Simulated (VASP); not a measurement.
# PbSeS in VASP: a series of runs, part 2 of 2

VASP 6.6.1. Earlier steps stand in the parts before.

## Step 5: Single point, PBE

This run uses another cell than the first one.

Contents of INCAR:

```
  PREC = Accurate
  ENCUT = 520
  EDIFF = 1E-7
  ISMEAR = -1
  SIGMA = 0.02
  LREAL = False
  LASPH = True
  NELM = 100
  ALGO = Normal
  ISIF = 2
  LWAVE = False
  LCHARG = True
  LDIPOL = True
  IDIPOL = 3
  DIPOL = 0.5 0.5 0.299
  GGA = PE
  LELF = True
  LVHAR = True
  LVACPOTAV = True
  NBANDS = 20
```

Contents of KPOINTS:

```
regular mesh
0
Gamma
  12 12 1
```

Contents of POSCAR:

```
PbSeS
1.0
    3.8939893738      0.0000000000      0.0000000000
   -1.9469946869      3.3722937198      0.0000000000
    0.0000000000      0.0000000000     30.1315814032
Pb S Se
1 1 1
Direct
    0.0000000000      0.0000000000      0.3004200915
    0.3333333333      0.6666666667      0.3505144933
    0.6666666667      0.3333333333      0.2451352112
```

Potentials or basis: VASP PAW PBE potentials, release 64 (Pb_d, S, Se).

Command:

```console
cat potpaw_PBE.64/Pb_d/POTCAR potpaw_PBE.64/S/POTCAR potpaw_PBE.64/Se/POTCAR > POTCAR
mpirun -np 1 vasp_std > vasp.out
```

OUTCAR:

```text
PREC = Accurate
   ENCUT = 520
   EDIFF = 1E-7
   ISMEAR = -1
   LREAL = False
   LASPH = True
   NELM = 100
   ISIF = 2
   GGA = PE

 ion  position               nearest neighbor table
   1  0.000  0.000  0.300-   2 2.71   2 2.71   2 2.71   3 2.80   3 2.80   3 2.80
   2  0.333  0.667  0.351-   1 2.71   1 2.71   1 2.71
   3  0.667  0.333  0.245-   1 2.80   1 2.80   1 2.80

  LATTYP: Found a hexagonal cell.
 ALAT       =     3.8939893738
 C/A-ratio  =     7.7379721696

  Lattice vectors:

 A1 = (   3.8939893738,   0.0000000000,   0.0000000000)
 A2 = (  -1.9469946869,   3.3722937198,   0.0000000000)
 A3 = (   0.0000000000,   0.0000000000,  30.1315814032)

Analysis of symmetry for initial positions (statically):
=====================================================================
 Subroutine PRICEL returns:
 Original cell was already a primitive cell.

 Routine SETGRP: Setting up the symmetry group for a
 hexagonal supercell.

 Subroutine GETGRP returns: Found  6 space group operations
 (whereof  6 operations were pure point group operations)
 out of a pool of 24 trial point group operations.

The static configuration has the point symmetry C_3v.

Analysis of symmetry for dynamics (positions and initial velocities):
=====================================================================
 Subroutine PRICEL returns:
 Original cell was already a primitive cell.

 Routine SETGRP: Setting up the symmetry group for a
 hexagonal supercell.

 Subroutine GETGRP returns: Found  6 space group operations
 (whereof  6 operations were pure point group operations)
 out of a pool of 24 trial point group operations.

The dynamic configuration has the point symmetry C_3v.

 Subroutine INISYM returns: Found  6 space group operations
 (whereof  6 operations are pure point group operations),
[... 110 lines left out ...]
   IMIX   =      4    mixing-type and parameters
     AMIX     =   0.40;   BMIX     =  1.00
     AMIX_MAG =   1.60;   BMIX_MAG =  1.00
  volume/ion in A,a.u.               =     131.89       890.06
  Fermi-wavevector in a.u.,A,eV,Ry     =   0.660620  1.248391  5.937844  0.436419
  Thomas-Fermi vector in A             =   1.733125
   LORBIT       =      0    0 simple, 1 ext, 2 COOP (PROOUT), +10 PAW based schemes
   GGA     = PE    functional components
   LHFCALC =     F    Hartree Fock is set to
   AEXX    =    0.0000 exact exchange contribution
   IVDW    =     0    specifies the selected vdW correction
   LEPSILON=     F    determine dielectric tensor
   LRPA    =     F    only Hartree local field effects (RPA)
 non-spin polarized calculation
  energy-cutoff  :      520.00
  volume of cell :      395.68
 maximum number of plane-waves:     10715
 NGX is ok and might be reduce to    30
   NGX = 15   NGY = 15   NGZ =113

 dipolmoment           0.000000      0.000000     -0.006936 electrons x Angstroem

 number of electron      25.9999996 magnetization

 dipolmoment           0.000000      0.000000      0.025502 electrons x Angstroem

 Free energy of the ion-electron system (eV)
  ---------------------------------------------------
  ext. energy  EPLUGINS =         0.00000000
  ---------------------------------------------------
  free energy    TOTEN  =       -11.08645995 eV

  energy without entropy =      -11.08644651  energy(sigma->0) =      -11.08645323

 E-fermi :  -4.0770     XC(G=0):  -2.2216

 val. band max:       -4.2254205466   @ k =   0.0000   0.0000   0.0000
 cond. band min:      -3.9375801862   @ k =   0.5000   0.0000   0.0000
 fundamental gap:      0.2878403605
 Fermi energy:        -4.0769612378

 k-point     1 :       0.0000    0.0000    0.0000
  band No.  band energies     occupation
      1     -20.6588      2.00000
      2     -20.6588      2.00000
      3     -20.6040      2.00000
      4     -20.5581      2.00000
      5     -20.5581      2.00000
      6     -17.6061      2.00000
[... 426 lines left out ...]
     19       4.2972      0.00000
     20       4.4392      0.00000

------------------------ aborting loop because EDIFF is reached ----------------------------------------

  FORCE on cell =-STRESS in cart. coord.  units (eV):
  Direction    XX          YY          ZZ          XY          YZ          ZX
  --------------------------------------------------------------------------------------
  -------------------------------------------------------------------------------------
  Total        0.8416323      0.8416323      0.8073777      0.0000000      0.0000000      0.0000000
  in kB        3.4079317      3.4079317      3.2692282      0.0000000      0.0000000      0.0000000
  external PRESSURE =       3.3616972 kB  Pullay stress =       0.0000000 kB

 VOLUME and BASIS-vectors are now :
 -----------------------------------------------------------------------------
  energy-cutoff  :      520.00
  volume of cell :      395.68
      direct lattice vectors                 reciprocal lattice vectors
     3.893989374  0.000000000  0.000000000     0.256806042  0.148267038  0.000000000
    -1.946994687  3.372293720  0.000000000     0.000000000  0.296534075  0.000000000
     0.000000000  0.000000000 30.131581403     0.000000000  0.000000000  0.033187770

 POSITION                                       TOTAL-FORCE (eV/Angst)
 -----------------------------------------------------------------------------------
      0.00000      0.00000      9.05213         0.000000     -0.000000      0.054916
     -0.00000      2.24820     10.56156         0.000000     -0.000000      0.232799
      1.94699      1.12410      7.38631        -0.000000      0.000000     -0.287716
 -----------------------------------------------------------------------------------
    total drift:                               -0.000000     -0.000000     -0.000232

  FREE ENERGIE OF THE ION-ELECTRON SYSTEM (eV)
  ---------------------------------------------------
  free  energy   TOTEN  =       -11.0864599482 eV

  energy  without entropy=      -11.0864465114  energy(sigma->0) =      -11.08645323

 vacuum level on the upper side and lower side of the slab         2.170         1.818
```

OSZICAR:

```text
N       E                     dE             d eps       ncg     rms          rms(c)
DAV:   1     0.219569914907E+03    0.21957E+03   -0.93560E+03   848   0.931E+02
DAV:   2     0.144913380536E+02   -0.20508E+03   -0.20084E+03  1064   0.242E+02
DAV:   3    -0.106032060369E+02   -0.25095E+02   -0.24882E+02   984   0.982E+01
[... 18 lines left out ...]
DAV:  22    -0.110864582384E+02   -0.73343E-06   -0.66620E-09   832   0.521E-04    0.511E-04
DAV:  23    -0.110864594206E+02   -0.11823E-05   -0.14043E-08   792   0.582E-04    0.962E-04
DAV:  24    -0.110864595999E+02   -0.17926E-06   -0.12331E-09   868   0.275E-04    0.799E-04
DAV:  25    -0.110864599139E+02   -0.31405E-06   -0.41505E-09   796   0.725E-04    0.448E-04
DAV:  26    -0.110864599482E+02   -0.34285E-07   -0.20887E-11   824   0.195E-04
   1 F= -.11086460E+02 E0= -.11086453E+02  d E =-.134368E-04
```

stdout:

```text
POSCAR found type information on POSCAR PbS Se
 POSCAR found :  3 types and       3 ions
 scaLAPACK will be used
 LDA part: xc-table for (Slater+PW92), standard interpolation
 POSCAR, INCAR and KPOINTS ok, starting setup
 FFT: planning ... GRIDC
 FFT: planning ... GRID_SOFT
 FFT: planning ... GRID
 WAVECAR not read
 entering main loop
 -----------------------------------------------------------------------------
|                                                                             |
|           W    W    AA    RRRRR   N    N  II  N    N   GGGG   !!!           |
|           W    W   A  A   R    R  NN   N  II  NN   N  G    G  !!!           |
|           W    W  A    A  R    R  N N  N  II  N N  N  G       !!!           |
|           W WW W  AAAAAA  RRRRR   N  N N  II  N  N N  G  GGG   !            |
|           WW  WW  A    A  R   R   N   NN  II  N   NN  G    G                |
|           W    W  A    A  R    R  N    N  II  N    N   GGGG   !!!           |
|                                                                             |
|     Did not find any points to average over, which means that no vacuum     |
|     field-free region was found. Please increase the size of  your cell     |
|     in the dimension of the dipole correction to obtain accurate            |
|     workfunction values.                                                    |
|                                                                             |
 -----------------------------------------------------------------------------
```

Run time: 8.3 min. Hardware: 1 thread of Intel Xeon 8259CL, shared host; peak memory 0.6 GiB.

Results:

```
Free energy            : -11.0865 eV
Largest force          : 0.288 eV/Å
Band gap on the k mesh : 0.29 eV (least direct gap 0.61 eV)
```

Forces in eV/Å, atoms in the order of the input:
```
Pb   0.000  0.000  0.055
S    0.000  0.000  0.233
Se   0.000  0.000 -0.288
```

Levels at points of the mesh, in eV from the valence-band top:
```
           k point  band 11  band 12  band 13  band 14  band 15  band 16
(0.00, 0.00, 0.00)    -0.85     0.00     0.00     0.77     3.18     4.88
(0.50, 0.00, 0.00)    -2.15    -0.63    -0.32     0.29     4.12     5.63
```

Caveat: spin-orbit coupling is left out, which moves the levels of the heavy elements.

## Step 6: The runs side by side

| task | level | potentials or basis | cell | cutoff (eV) | gap on the mesh (eV) | largest force (eV/Å) |
| --- | --- | --- | --- | --- | --- | --- |
| relaxation of cell and atoms | LDA | VASP PAW LDA potentials, release 64 (Pb_d, S, Se) | relaxed from a = 3.932, b = 3.932, c = 30.132 Å, angles 90.0, 90.0, 120.0°, 3 atoms, atomic positions A | 600 | 0.16 | - |
| single point | LDA | VASP PAW LDA potentials, release 64 (Pb_d, S, Se) | a = 3.817, b = 3.817, c = 30.132 Å, angles 90.0, 90.0, 120.0°, 3 atoms, atomic positions B | 520 | 0.16 | 0.02 |
| single point | PBEsol | VASP PAW PBE potentials, release 64 (Pb_d, S, Se) | a = 3.854, b = 3.854, c = 30.132 Å, angles 90.0, 90.0, 120.0°, 3 atoms, atomic positions C | 520 | 0.19 | 0.02 |
| single point | PBE | VASP PAW PBE potentials, release 64 (Pb_d, S, Se) | a = 3.894, b = 3.894, c = 30.132 Å, angles 90.0, 90.0, 120.0°, 3 atoms, atomic positions D | 520 | 0.29 | 0.29 |

Alike in all rows: no spin polarisation; k mesh 12 × 12 × 1; smearing fermi-dirac 0.02 eV.

Caveats: spin-orbit coupling is left out, which moves the levels of the heavy elements; the PAW data sets were made with another functional, which shifts forces and pressure a little (at least some runs).

Total energies depend on the potentials used, so only differences within one code and one set of settings carry meaning.
